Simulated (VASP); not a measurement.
Write the native input for VASP 6.6.1 that does the following.

* Task: single point
* Functional: PBE
* Potentials or basis: VASP PAW PBE potentials, release 64 (Si)
* Cutoff: 520 eV
* k mesh: 4 × 4 × 1
* Occupations: gaussian, width 0.05 eV
* Spin: collinear spin
* Starting moments: [0.0, 0.0, 0.0, 0.0, 0.0, 0.0, 0.0, 0.0, 0.0, 0.0, 0.0, 0.0, 0.0, 0.0, 0.0, 0.0, 2.0] μB
* Dipole correction: yes
* Further INCAR settings: LREAL = Auto; ALGO = Fast; EDIFF = 1e-07; NBANDS = 52

The structure of Si lies in POSCAR:

```
Si
1.0
    7.7021643869      0.0000000000      0.0000000000
    0.0000000000      6.3646811531      0.0000000000
    0.0000000000      0.0000000000     19.7525435111
Si
17
Direct
    0.0000000000      0.9370679262      0.2025055658
    0.5000000000      0.9370679262      0.2025055658
    0.0000000000      0.5629320738      0.2025055658
    0.5000000000      0.5629320738      0.2025055658
    0.2500000000      0.4370679262      0.2587875160
    0.7500000000      0.4370679262      0.2587875160
    0.2500000000      0.0629320738      0.2587875160
    0.7500000000      0.0629320738      0.2587875160
    0.2500000000      0.9333044689      0.3720589473
    0.7500000000      0.9333044689      0.3720589473
    0.2500000000      0.5666955311      0.3720589473
    0.7500000000      0.5666955311      0.3720589473
    0.0000000000      0.4259907554      0.4177964983
    0.5000000000      0.4259907554      0.4177964983
    0.0000000000      0.0740092446      0.4177964983
    0.5000000000      0.0740092446      0.4177964983
    0.2500000000      0.9259907554      0.4949740316
```

The input as run:

INCAR

```
SYSTEM = Si
PREC = Accurate ; ENCUT = 520
EDIFF = 1E-7 ; ISMEAR = 0
SIGMA = 0.05 ; LREAL = Auto
LASPH = .True. ; NELM = 150
ALGO = Fast ; ISIF = 2
LWAVE = .False. ; LCHARG = .True.
ISPIN = 2 ; MAGMOM = 0 0 0 0 0 0 0 0 0 0 0 0 0 0 0 0 2
LORBIT = 11 ; LDIPOL = .True.
IDIPOL = 3 ; DIPOL = 0.5 0.5 0.324
GGA = PE ; LELF = .True.
LVHAR = .True. ; LVACPOTAV = .True.
NBANDS = 52
```

KPOINTS

```
Automatic mesh
0
Gamma
  4 4 1
  0 0 0
```

Potentials or basis: VASP PAW PBE potentials, release 64 (Si).

Launch:

```sh
$ cat potpaw_PBE.64/Si/POTCAR > POTCAR
$ mpirun -np 1 vasp_std > vasp.out
```

It gave:

```
Largest force                                         : 1.492 eV/Å
Band gap on the k mesh                                : zero (filled and empty bands overlap)
Net moment                                            : 0.00 μB per cell
Valence electrons inside the program's atomic spheres : Si 1.63, 1.65, 1.64, 1.72, 1.68, 1.69, 1.54 (each value once)
```

It took 65 min on 1 thread of Oxide Virtual Turin-like Processor, with other jobs on the host, peak memory 1.5 GiB.
